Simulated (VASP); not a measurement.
Write the native input for VASP 6.6.1 that does the following.

```yaml
Task: relaxation of cell and atoms
Functional: PBE
Potentials_or_basis: VASP PAW PBE potentials, release 64 (Co, Br)
Cutoff: 600 eV
k_mesh: 12 × 12 × 10
Occupations: gaussian, width 0.1 eV
Spin: no spin polarisation
Dipole_correction: no
Further_INCAR_settings: ALGO = Normal; EDIFF = 1e-06; IBRION = 2; EDIFFG = -0.01; NSW = 80; ISIF = 3
```

The structure of CoBr lies in POSCAR:

```
CoBr
1.0
    3.4979561051      0.0000000000      0.0000000000
   -1.7489780525      3.0293188483      0.0000000000
    0.0000000000      0.0000000000      4.5020260000
Co Br
1 1
Direct
    0.0000000000      0.0000000000      0.0000000000
    0.0000000000      0.0000000000      0.5000000000
```

One way to write it, as run:

INCAR

```
  PREC = Accurate
  ENCUT = 600
  EDIFF = 1E-6
  ISMEAR = 0
  SIGMA = 0.1
  LREAL = False
  LASPH = True
  NELM = 80
  ALGO = Normal
  ISIF = 3
  LWAVE = False
  LCHARG = False
  GGA = PE
  IBRION = 2
  NSW = 80
  EDIFFG = -0.01
```

KPOINTS

```
Automatic mesh
0
Gamma
  12 12 10
```

Potentials or basis: VASP PAW PBE potentials, release 64 (Co, Br).

The run is started by

```bash
$ cat potpaw_PBE.64/Co/POTCAR potpaw_PBE.64/Br/POTCAR > POTCAR
$ mpirun -np 1 vasp_std > vasp.out
```

Results of the run:

- Relaxed volume: 21.09 Å³/atom
- Relaxed cell: a = 3.312 Å, b = 3.312 Å, c = 4.439 Å, α = 90.00°, β = 90.00°, γ = 120.00°
- Space group after relaxing (to 0.1 Å): P6/mmm (No. 191)
- Energy gained by relaxing: 21.4 meV/atom
- Ionic steps: 12
- Pressure after relaxing: 0.0 GPa
- Band gap on the k mesh: zero (bands 8 and 9 overlap by 1.29 eV)

Caveat: the run has no spin polarisation; semilocal functionals often make such compounds metallic where correlation or magnetic order opens a gap, which also shifts bond lengths.

Run time: 11 min on 1 thread of Oxide Virtual Turin-like Processor (shared host), peak memory 0.23 GiB.
